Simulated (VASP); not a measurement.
A run of VASP 6.6.1 is set up as follows.

INCAR

```
ALGO = Normal
EDIFF = 1E-6
ENCUT = 500
GGA = PE
GGA_COMPAT = False
ISIF = 2
ISMEAR = -1
LASPH = True
LCHARG = False
LREAL = False
LWAVE = False
NBANDS = 12
NELM = 120
PREC = Accurate
SIGMA = 0.06122561905347299
```

Contents of KPOINTS:

```
k-points
0
Gamma
  52 52 52
```

Contents of POSCAR:

```
Cr
1.0
    0.0000000000      1.7747559646      1.7747559646
    1.7747559646      0.0000000000      1.7747559646
    1.7747559646      1.7747559646      0.0000000000
Cr
1
Direct
    0.0000000000      0.0000000000      0.0000000000
```

Potentials or basis: VASP PAW PBE potentials, release 64 (Cr_pv).

Command:

```console
$ cat potpaw_PBE.64/Cr_pv/POTCAR > POTCAR
$ mpirun -np 1 vasp_std > vasp.out
```

(1) What does it give for the band gap on the k mesh?

(2) What does it give for the pressure?

## Answers

(1) zero (bands 6 and 7 overlap by 3.20 eV).

(2) 15.8 GPa.

Caveat: the cell stands under pressure; the run has no spin polarisation.

Time and hardware: the PBE single point behind this took 2.9 min (wall time) on one MPI rank of AMD EPYC 9R45 (Zen 5). The host was shared with other jobs, which can slow a run.
